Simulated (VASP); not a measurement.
# TiCo3 (P4/mmm) in VASP: single point with PBEsol

Aim: the single point of TiCo3 with PBEsol.

All numbers are computed with VASP 6.6.1; they aren't measurements. Logs are shortened: lines on timing, memory, paths and dates and some standing lists are left out, and cuts for length are marked.

### 1 The cell of the first run

Symmetry: P4/mmm, No. 123, tetragonal system. Conventional cell: a = 3.634 Å, b = 3.634 Å, c = 3.465 Å, α = 90.00°, β = 90.00°, γ = 90.00°. Ti (site symmetry 4/mmm) has 12 Co at 2.51 to 2.57 Å within 3.3 Å. Within 3.3 Å of Co (site symmetry mmm) lie 4 Ti at 2.51 Å and 8 Co at 2.51 to 2.57 Å. Co (site symmetry 4/mmm) has 8 Co at 2.51 Å and 4 Ti at 2.57 Å within 3.3 Å.

### 2 Single point, PBEsol, collinear spin, ferromagnetic start (biaxial strain in the a-b plane: +3.0 %)

The input, INCAR:

```
SYSTEM = TiCo3
ALGO = Normal
EDIFF = 1E-6
ENCUT = 520
GGA = PS
ISIF = 2
ISMEAR = 0
ISPIN = 2
LASPH = .TRUE.
LCHARG = .FALSE.
LMAXMIX = 4
LORBIT = 11
LREAL = .FALSE.
LWAVE = .FALSE.
MAGMOM = 0 0.3 0.3 0.3
NBANDS = 32
NELM = 150
PREC = Accurate
SIGMA = 0.1
```

The input, KPOINTS:

```
k-points
0
G
  14 14 14
  0 0 0
```

The input, POSCAR:

```
TiCo3
1.0
    3.6340944806      0.0000000000      0.0000000000
    0.0000000000      3.6340944806      0.0000000000
    0.0000000000      0.0000000000      3.4647386213
Ti Co
1 3
Direct
    0.0000000000      0.0000000000      0.0000000000
    0.0000000000      0.5000000000      0.5000000000
    0.5000000000      0.0000000000      0.5000000000
    0.5000000000      0.5000000000      0.0000000000
```

Potentials or basis: VASP PAW PBE potentials, release 64 (Ti_sv, Co).

On the command line:

```
$ cat potpaw_PBE.64/Ti_sv/POTCAR potpaw_PBE.64/Co/POTCAR > POTCAR
$ mpirun -np 1 vasp_std > vasp.out
```

OUTCAR:

```text
SYSTEM = TiCo3
   EDIFF = 1E-6
   ENCUT = 520
   GGA = PS
   ISIF = 2
   ISMEAR = 0
   ISPIN = 2
   LASPH = .TRUE.
   LORBIT = 11
   LREAL = .FALSE.
   NELM = 150
   PREC = Accurate

 ion  position               nearest neighbor table
   1  0.000  0.000  0.000-   2 2.51   3 2.51   2 2.51   3 2.51   2 2.51   2 2.51   3 2.51   3 2.51
                             4 2.57   4 2.57   4 2.57   4 2.57
   2  0.000  0.500  0.500-   1 2.51   4 2.51   1 2.51   4 2.51   1 2.51   1 2.51   4 2.51   4 2.51
                             3 2.57   3 2.57   3 2.57   3 2.57
   3  0.500  0.000  0.500-   1 2.51   4 2.51   1 2.51   4 2.51   4 2.51   4 2.51   1 2.51   1 2.51
                             2 2.57   2 2.57   2 2.57   2 2.57
   4  0.500  0.500  0.000-   2 2.51   3 2.51   2 2.51   3 2.51   3 2.51   3 2.51   2 2.51   2 2.51
                             1 2.57   1 2.57   1 2.57   1 2.57

  LATTYP: Found a simple tetragonal cell.
 ALAT       =     3.6340944806
 C/A-ratio  =     0.9533980582

  Lattice vectors:

 A1 = (   3.6340944806,   0.0000000000,   0.0000000000)
 A2 = (   0.0000000000,   3.6340944806,   0.0000000000)
 A3 = (   0.0000000000,   0.0000000000,   3.4647386213)

Analysis of symmetry for initial positions (statically):
=====================================================================
 Subroutine PRICEL returns:
 Original cell was already a primitive cell.

 Routine SETGRP: Setting up the symmetry group for a
 simple tetragonal supercell.

 Subroutine GETGRP returns: Found 16 space group operations
 (whereof 16 operations were pure point group operations)
 out of a pool of 16 trial point group operations.

The static configuration has the point symmetry D_4h.

Analysis of symmetry for dynamics (positions and initial velocities):
=====================================================================
 Subroutine PRICEL returns:
 Original cell was already a primitive cell.

 Routine SETGRP: Setting up the symmetry group for a
 simple tetragonal supercell.

 Subroutine GETGRP returns: Found 16 space group operations
 (whereof 16 operations were pure point group operations)
 out of a pool of 16 trial point group operations.

The dynamic configuration has the point symmetry D_4h.

Analysis of structural, dynamic, and magnetic symmetry:
=====================================================================
 Subroutine PRICEL returns:
 Original cell was already a primitive cell.

 Routine SETGRP: Setting up the symmetry group for a
 simple tetragonal supercell.

 Subroutine GETGRP returns: Found 16 space group operations
 (whereof 16 operations were pure point group operations)
 out of a pool of 16 trial point group operations.

The overall configuration has the point symmetry D_4h.

 Subroutine INISYM returns: Found 16 space group operations
 (whereof 16 operations are pure point group operations),
 and found     1 'primitive' translations

----------------------------------------------------------------------------------------

                                     Primitive cell

  volume of cell :      45.7576

  direct lattice vectors                    reciprocal lattice vectors
     3.634094481  0.000000000  0.000000000     0.275171712  0.000000000  0.000000000
     0.000000000  3.634094481  0.000000000     0.000000000  0.275171712  0.000000000
     0.000000000  0.000000000  3.464738621     0.000000000  0.000000000  0.288622061

  length of vectors
     3.634094481  3.634094481  3.464738621     0.275171712  0.275171712  0.288622061

  position of ions in fractional coordinates (direct lattice)
     0.000000000  0.000000000  0.000000000
     0.000000000  0.500000000  0.500000000
     0.500000000  0.000000000  0.500000000
     0.500000000  0.500000000  0.000000000

  ion indices of the primitive-cell ions
   primitive index   ion index
                 1           1
                 2           2
                 3           3
                 4           4

----------------------------------------------------------------------------------------

 KPOINTS: k-points

Automatic generation of k-mesh.
 Grid dimensions read from file:
 generate k-points for:   14   14   14

 Generating k-lattice:

  Cartesian coordinates                     Fractional coordinates (reciprocal lattice)
     0.019655122  0.000000000  0.000000000     0.071428571  0.000000000  0.000000000
     0.000000000  0.019655122  0.000000000     0.000000000  0.071428571  0.000000000
     0.000000000  0.000000000  0.020615861     0.000000000  0.000000000  0.071428571

  Length of vectors
     0.019655122  0.019655122  0.020615861

  Shift w.r.t. Gamma in fractional coordinates (k-lattice)
     0.000000000  0.000000000  0.000000000

 Subroutine IBZKPT returns following result:
 ===========================================

 Found    288 irreducible k-points:

 Following reciprocal coordinates:
            Coordinates               Weight
  0.000000  0.000000  0.000000      1.000000
  0.071429  0.000000  0.000000      4.000000
  0.142857  0.000000  0.000000      4.000000
  0.214286  0.000000  0.000000      4.000000
  0.285714  0.000000  0.000000      4.000000
  0.357143  0.000000  0.000000      4.000000
[... 16 lines left out ...]
  0.285714  0.214286  0.000000      8.000000
  0.357143  0.214286  0.000000      8.000000
 [... further k-points ...]
   k-points           NKPTS =    288   k-points in BZ     NKDIM =    288   number of bands    NBANDS=     32
   number of dos      NEDOS =    301   number of ions     NIONS =      4
   total plane-waves  NPLWV =  21952
   dimension x,y,z NGX =    28 NGY =   28 NGZ =   28
   dimension x,y,z NGXF=    56 NGYF=   56 NGZF=   56
   ions per type =               1   3
   NGX,Y,Z   is equivalent  to a cutoff of  12.81, 12.81, 13.44 a.u.
   NGXF,Y,Z  is equivalent  to a cutoff of  25.62, 25.62, 26.87 a.u.
 SYSTEM =  TiCo3
   PREC   = accura    normal or accurate (medium, high low for compatibility)
   ISTART =      0    job   : 0-new  1-cont  2-samecut
   ICHARG =      2    charge: 1-file 2-atom 10-const
   ISPIN  =      2    spin polarized calculation?
   LNONCOLLINEAR =      F non collinear calculations
   LSORBIT =      F    spin-orbit coupling
   LASPH  =      T    aspherical Exc in radial PAW
   ENCUT  =  520.0 eV  38.22 Ry    6.18 a.u.   6.76  6.76  6.44*2*pi/ulx,y,z
   NELM   =    150;   NELMIN=  2; NELMDL= -5     # of ELM steps
   EDIFF  = 0.1E-05   stopping-criterion for ELM
   LREAL  =      F    real-space projection
   EDIFFG = 0.1E-04   stopping-criterion for IOM
   NSW    =      0    number of steps for IOM
   IBRION =     -1    ionic relax: 0-MD 1-quasi-New 2-CG
   NFREE  =      0    steps in history (QN), initial steepest desc. (CG)
   ISIF   =      2    stress and relaxation
   ISYM   =      2    0-nonsym 1-usesym 2-fastsym
   POTIM  = 0.5000    time-step for ionic-motion
   TEBEG  =    0.0;   TEEND  =   0.0 temperature during run
   PSTRESS=    0.0 pullay stress
   NELECT =      39.0000    total number of electrons
   NUPDOWN=      -1.0000    fix difference up-down
   EMIN   =  10.00;   EMAX   =-10.00  energy-range for DOS
   EFERMI =   0.00;   METHOD = LEGACY
   ISMEAR =     0;   SIGMA  =   0.10  broadening in eV -4-tet -1-fermi 0-gaus
   EFERMI_NEDOS =   21; number of points for ismear=-14 and -15
   IALGO  =     38    algorithm
   IMIX   =      4    mixing-type and parameters
     AMIX     =   0.40;   BMIX     =  1.00
     AMIX_MAG =   1.60;   BMIX_MAG =  1.00
  volume/ion in A,a.u.               =      11.44        77.20
  Fermi-wavevector in a.u.,A,eV,Ry     =   1.552180  2.933195 32.780007  2.409263
  Thomas-Fermi vector in A             =   2.656592
   LORBIT       =     11    0 simple, 1 ext, 2 COOP (PROOUT), +10 PAW based schemes
   GGA     = PS    functional components
   LHFCALC =     F    Hartree Fock is set to
   AEXX    =    0.0000 exact exchange contribution
   IVDW    =     0    specifies the selected vdW correction
   LEPSILON=     F    determine dielectric tensor
   LRPA    =     F    only Hartree local field effects (RPA)
 spin polarized calculation
 Gauss-broadening in eV      SIGMA  =   0.10
  energy-cutoff  :      520.00
  volume of cell :       45.76
 maximum number of plane-waves:      1257
 NGX is ok and might be reduce to    28

 number of electron      39.0000015 magnetization       1.0608114

 Free energy of the ion-electron system (eV)
  ---------------------------------------------------
  ext. energy  EPLUGINS =         0.00000000
  ---------------------------------------------------
  free energy    TOTEN  =       -32.64420497 eV

  energy without entropy =      -32.61459505  energy(sigma->0) =      -32.62940001

 E-fermi :  10.1344     XC(G=0): -13.4319

 val. band max:       10.1343819192   @ k =   0.2857   0.1429   0.0714
 cond. band min:      10.1345872788   @ k =   0.2143   0.2143   0.2143
 fundamental gap:      0.0002053597
 Fermi energy:        10.1343849267

 spin component 1

 k-point     1 :       0.0000    0.0000    0.0000
  band No.  band energies     occupation
      1     -46.0467      1.00000
      2     -22.4031      1.00000
      3     -22.4031      1.00000
      4     -22.3914      1.00000
      5       2.0903      1.00000
      6       5.7084      1.00000
[... 23 lines left out ...]
     30      21.2621      0.00000
     31      22.3201      0.00000

 k-point     2 :       0.0714    0.0000    0.0000
  band No.  band energies     occupation
      1     -46.0465      1.00000
      2     -22.4059      1.00000
      3     -22.4032      1.00000
      4     -22.3915      1.00000
      5       2.1571      1.00000
      6       5.7377      1.00000
[... 23 lines left out ...]
     30      21.5631      0.00000
     31      22.2926      0.00000

 k-point     3 :       0.1429    0.0000    0.0000
  band No.  band energies     occupation
      1     -46.0459      1.00000
      2     -22.4139      1.00000
      3     -22.4035      1.00000
      4     -22.3920      1.00000
      5       2.3555      1.00000
      6       5.8097      1.00000
[... 703 lines left out ...]
     30      22.1339      0.00000
     31      23.6675      0.00000

 k-point    24 :       0.3571    0.2143    0.0000
  band No.  band energies     occupation
      1     -46.0423      1.00000
      2     -22.4467      1.00000
      3     -22.4230      1.00000
      4     -22.3955      1.00000
      5       4.1399      1.00000
      6       6.1463      1.00000
[... 23 lines left out ...]
     30      22.1004      0.00000
     31      22.7296      0.00000

 [... further k-points ...]

 spin component 2

 k-point     1 :       0.0000    0.0000    0.0000
  band No.  band energies     occupation
      1     -46.1687      1.00000
      2     -22.5289      1.00000
      3     -22.5289      1.00000
      4     -22.5105      1.00000
      5       2.0979      1.00000
      6       5.9204      1.00000
[... 23 lines left out ...]
     30      21.3733      0.00000
     31      22.4585      0.00000

 k-point     2 :       0.0714    0.0000    0.0000
  band No.  band energies     occupation
      1     -46.1685      1.00000
      2     -22.5317      1.00000
      3     -22.5290      1.00000
      4     -22.5107      1.00000
      5       2.1648      1.00000
      6       5.9513      1.00000
[... 23 lines left out ...]
     30      21.6837      0.00000
     31      22.4343      0.00000

 k-point     3 :       0.1429    0.0000    0.0000
  band No.  band energies     occupation
      1     -46.1680      1.00000
      2     -22.5396      1.00000
      3     -22.5292      1.00000
      4     -22.5112      1.00000
      5       2.3636      1.00000
      6       6.0140      1.00000
[... 703 lines left out ...]
     30      22.2762      0.00000
     31      23.7267      0.00000

 k-point    24 :       0.3571    0.2143    0.0000
  band No.  band energies     occupation
      1     -46.1644      1.00000
      2     -22.5723      1.00000
      3     -22.5487      1.00000
      4     -22.5146      1.00000
      5       4.1590      1.00000
      6       6.2582      1.00000
[... 23 lines left out ...]
     30      22.2453      0.00000
     31      22.7963      0.00000

 [... further k-points ...]

 [bands above 31 left out]

------------------------ aborting loop because EDIFF is reached ----------------------------------------

  FORCE on cell =-STRESS in cart. coord.  units (eV):
  Direction    XX          YY          ZZ          XY          YZ          ZX
  --------------------------------------------------------------------------------------
  -------------------------------------------------------------------------------------
  Total       -2.9263265     -2.9263265     -1.5735120      0.0000000      0.0000000      0.0000000
  in kB     -102.4637992   -102.4637992    -55.0957051      0.0000000      0.0000000      0.0000000
  external PRESSURE =     -86.6744345 kB  Pullay stress =       0.0000000 kB

 VOLUME and BASIS-vectors are now :
 -----------------------------------------------------------------------------
  energy-cutoff  :      520.00
  volume of cell :       45.76
      direct lattice vectors                 reciprocal lattice vectors
     3.634094481  0.000000000  0.000000000     0.275171712  0.000000000  0.000000000
     0.000000000  3.634094481  0.000000000     0.000000000  0.275171712  0.000000000
     0.000000000  0.000000000  3.464738621     0.000000000  0.000000000  0.288622061

 POSITION                                       TOTAL-FORCE (eV/Angst)
 -----------------------------------------------------------------------------------
      0.00000      0.00000      0.00000         0.000000      0.000000      0.000000
      0.00000      1.81705      1.73237         0.000000      0.000000      0.000000
      1.81705      0.00000      1.73237         0.000000      0.000000      0.000000
      1.81705      1.81705      0.00000         0.000000      0.000000      0.000000
 -----------------------------------------------------------------------------------
    total drift:                                0.000000      0.000000      0.000000

  FREE ENERGIE OF THE ION-ELECTRON SYSTEM (eV)
  ---------------------------------------------------
  free  energy   TOTEN  =       -32.6442049653 eV

  energy  without entropy=      -32.6145950517  energy(sigma->0) =      -32.62940001

 total charge

# of ion       s       p       d       tot
------------------------------------------
    1        2.270   6.198   1.948  10.416
    2        0.512   0.513   7.335   8.360
    3        0.512   0.513   7.335   8.360
    4        0.508   0.519   7.308   8.335
--------------------------------------------------
tot          3.802   7.743  23.927  35.472

 magnetization (x)

# of ion       s       p       d       tot
------------------------------------------
    1       -0.002  -0.010  -0.128  -0.140
    2       -0.002  -0.006   0.344   0.336
    3       -0.002  -0.006   0.344   0.336
    4        0.001  -0.001   0.564   0.564
--------------------------------------------------
tot         -0.006  -0.024   1.125   1.095
```

It took 61 min on 1 thread of Oxide Virtual Turin-like, shared host; peak memory 0.62 GiB.

What came out:

| Item | Value |
| --- | --- |
| Free energy | -32.6442 eV |
| Pressure | -8.7 GPa |
| Net moment | 1.06 μB per cell |
| Site moments | Ti -0.14; Co +0.34, +0.56 (each value once) μB |
| Valence electrons inside the program's atomic spheres | Ti 10.42; Co 8.36, 8.34 (each value once) |

Stress tensor (GPa, compression positive):
```
-10.25   0.00   0.00
  0.00 -10.25   0.00
  0.00   0.00  -5.51
```

Levels at points of the mesh, in eV from the Fermi level:
Spin up:
| k point | band 18 | band 19 | band 20 | band 21 | band 22 | band 23 |
| --- | --- | --- | --- | --- | --- | --- |
| (0.00, 0.00, 0.00) | 0.36 | 0.47 | 0.47 | 2.34 | 2.47 | 2.91 |
| (0.50, 0.00, 0.00) | -0.79 | -0.71 | -0.25 | 0.47 | 1.22 | 1.28 |
| (0.50, 0.50, 0.00) | -1.04 | -1.04 | -0.60 | -0.58 | 1.65 | 1.65 |
| (0.00, 0.00, 0.50) | -0.81 | -0.70 | -0.22 | 0.36 | 0.98 | 0.98 |
| (0.50, 0.00, 0.50) | -1.06 | -1.02 | -0.58 | -0.54 | 1.61 | 1.75 |
| (0.50, 0.50, 0.50) | 0.17 | 0.17 | 0.29 | 0.76 | 0.76 | 0.86 |
Spin down:
```csv
k point,band 16,band 17,band 18,band 19,band 20,band 21,band 22,band 23
"(0.00, 0.00, 0.00)",0.31,0.68,0.73,0.90,0.90,2.54,2.61,2.92
"(0.50, 0.00, 0.00)",-0.64,-0.42,-0.32,-0.29,0.38,0.90,1.24,1.26
"(0.50, 0.50, 0.00)",-1.17,-0.67,-0.67,-0.63,-0.34,-0.29,1.67,1.67
"(0.00, 0.00, 0.50)",-0.54,-0.54,-0.29,-0.25,0.17,0.73,1.04,1.04
"(0.50, 0.00, 0.50)",-1.26,-0.65,-0.56,-0.46,-0.19,-0.15,1.62,1.74
"(0.50, 0.50, 0.50)",-0.62,-0.03,0.62,0.62,0.74,0.74,0.75,0.83
```

Caveat: the cell differs from its parent crystal (biaxial strain in the a-b plane: +3.0 %); the cell stands under tension; the PAW data sets were made with another functional, which shifts forces and pressure a little.
